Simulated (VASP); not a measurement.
Crystal: MgI2.

```
CELL_PARAMETERS angstrom
4.08405 0.00000 0.00000
-2.04202 3.53689 0.00000
0.00000 0.00000 6.78702
ATOMIC_POSITIONS crystal
I 0.66667 0.33333 0.75000
I 0.33333 0.66667 0.25000
Mg 0.00000 0.00000 0.00000
```

Base run:

```yaml
Program: VASP 6.6.1
Functional: LDA
Potentials_or_basis: VASP PAW LDA potentials, release 64 (I, Mg)
Cutoff: 520 eV
k_mesh: 8 × 8 × 4
Occupations: fermi-dirac, width 0.05 eV
Spin: no spin polarisation
```

Its results: band gap on the k mesh 3.36 eV (least direct gap 3.55 eV); pressure -1.0 GPa; largest force 0.215 eV/Å.

Task: The run is repeated on the same cell with these changes: functional from LDA to r2SCAN; potentials or basis from VASP PAW LDA potentials, release 64 (I, Mg) to VASP PAW PBE potentials, release 64 (I, Mg). What comes out?

Result: Band gap on the k mesh 4.12 eV (least direct gap 4.64 eV); pressure 1.5 GPa; largest force 0.135 eV/Å.

Caveats: spin-orbit coupling is left out, which moves the levels of the heavy elements; the PAW data sets were made with another functional, which shifts forces and pressure a little (at least some runs).

A k mesh can miss the band edges.

Wall-clock times with 3 atoms in the input: LDA single point, 40 s; r2SCAN single point, 3.4 min. They ran on one MPI rank of Intel Xeon Platinum 8259CL (Skylake/Cascade Lake). Launch command: `mpirun -np 1 vasp_std > vasp.out`. Each time covers all that its run computed. The hosts were shared with other jobs, which can slow a run.
